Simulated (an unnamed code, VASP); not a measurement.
Two plane-wave programs on ZrAg2

Contents of POSCAR:

```
ZrAg2
1.0
    0.0000000000      3.2311193209      3.2311193209
    3.2311193209      0.0000000000      3.2311193209
    3.2311193209      3.2311193209      0.0000000000
Zr Ag
1 2
Direct
    0.0000000000      0.0000000000      0.0000000000
    0.7500000000      0.7500000000      0.7500000000
    0.2500000000      0.2500000000      0.2500000000
```

The input INCAR.step1:

```
PREC = Accurate
ENCUT = 550
ISMEAR = -1
SIGMA = 0.03
LREAL = False
LASPH = True
NELM = 120
NBANDS = 24
GGA = PE
ALGO = Normal
EDIFF = 1E-5
LWAVE = True
LCHARG = False
GGA_COMPAT = False
```

The input INCAR.step2:

```
PREC = Accurate
ENCUT = 550
EDIFF = 1E-6
ISMEAR = -1
SIGMA = 0.03
LREAL = False
LASPH = True
NELM = 120
ALGO = Normal
ISIF = 2
LWAVE = False
LCHARG = False
METAGGA = R2SCAN
LMIXTAU = True
LUSE_VDW = True
IVDW_NL = 2
BPARAM = 11.95
CPARAM = 0.0093
NBANDS = 24
ISTART = 1
GGA_COMPAT = False
```

File KPOINTS:

```
regular mesh
0
Gamma
  8 8 8
```

Input for the unnamed code:

```yaml
crystal:
  lattice:
    - [0.0, 3.2311193209, 3.2311193209]
    - [3.2311193209, 0.0, 3.2311193209]
    - [3.2311193209, 3.2311193209, 0.0]
  atoms:
    - { symbol: Zr, position: [0.0, 0.0, 0.0] }
    - { symbol: Ag, position: [0.75, 0.75, 0.75] }
    - { symbol: Ag, position: [0.25, 0.25, 0.25] }
kpoints:
  mp_grid: { grid: [8, 8, 8] }
  band_path:
    path:
      - [0.0, 0.0, 0.0]
      - [0.5, 0.0, 0.5]
      - [0.625, 0.25, 0.625]
      - [0.375, 0.375, 0.75]
      - [0.5, 0.5, 0.5]
      - [0.5, 0.25, 0.75]
    npoints: 1
hamiltonian:
  xc: r2scan
  dispersion: rvv10
scf:
  occupations: { method: fermi_dirac, width: 0.03 }
  n_extra_bands: 4
output:
  forces: true
  stress: true
  eigenvalues: true
```

Alike in both runs: task single point; functional r2SCAN; dispersion rVV10; k mesh 8 × 8 × 8; occupations fermi-dirac, width 0.03 eV; no spin polarisation.

```csv
,VASP,unnamed code
version,VASP 6.6.1,unnamed code
potentials or method,"VASP PAW PBE potentials, release 64 (Zr_sv, Ag)","plane waves, PAW"
plane-wave cutoff (eV),550,500
valence electrons in the cell,34,50
```

```tsv
	VASP	unnamed code	unnamed code less VASP
pressure (GPa)	0.3	0.1	-0.20
```

VASP's potentials were made for PBE, not for r2SCAN. VASP's potentials hold 34 valence electrons a cell and the unnamed code's 50, so a difference there can come from the potentials and not from the codes.

Time and hardware:

- unnamed code: 12 s of wall time on 2 threads of an AMD EPYC 7R43 (Zen 3), started by `dft run input.yaml --threads 2 --pin off --max-ram 2211MiB --backend cpu --events-out ev --progress --plain --runs-dir out`.

Each run was timed once on a host shared with other jobs, which can slow it. A time includes anything else that the run computed. The unnamed code was a development build.
